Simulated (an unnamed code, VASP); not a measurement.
# CuCl in VASP and in the unnamed code

```
CELL_PARAMETERS angstrom
-0.03768 2.64108 2.64108
2.64108 -0.03768 2.64108
2.64108 2.64108 -0.03768
ATOMIC_POSITIONS crystal
Cu 0.99746 0.99746 0.99746
Cl 0.25254 0.25254 0.25254
```

Change from the starting cell: shear_111 strain -2.1%.

Alike in both runs: task single point; functional PBE; k mesh 8 × 8 × 8; occupations fermi-dirac, width 0.02 eV; no spin polarisation.

```csv
,VASP,unnamed code
version,VASP 6.6.1,unnamed code
potentials or method,"VASP PAW PBE potentials, release 64 (Cu, Cl)","plane waves, PAW"
plane-wave cutoff (eV),600,420
valence electrons in the cell,18,26
```

VASP gave:

- pressure (GPa): 3.4
- traceless stress, the component that is largest in VASP (GPa): 0.17

Task: What did the unnamed code give for the same quantities?

Result: Pressure (GPa): 3.3; traceless stress, the component that is largest in VASP (GPa): 0.18.

The functional is the same, so the differences come from potentials, cutoffs and numerics. VASP's potentials hold 18 valence electrons a cell and the unnamed code's 26, so a difference there can come from the potentials and not from the codes.

Run times:

|  | VASP | unnamed code |
| --- | --- | --- |
| wall time | not given | 1.7 s |
| run on | 1 core | 4 threads |
| processor | Intel Xeon 8259CL | not recorded |
| launch command | `mpirun -np 1 vasp_std > vasp.out` | `dft run input.yaml --threads 4 --pin off --max-ram 3686MiB --backend cpu --events-out ev --progress --plain --runs-dir out` |

Each time is that of a single run on a host shared with other jobs, which can slow it. A run may also have computed things that aren't shown. The unnamed code was a development build.
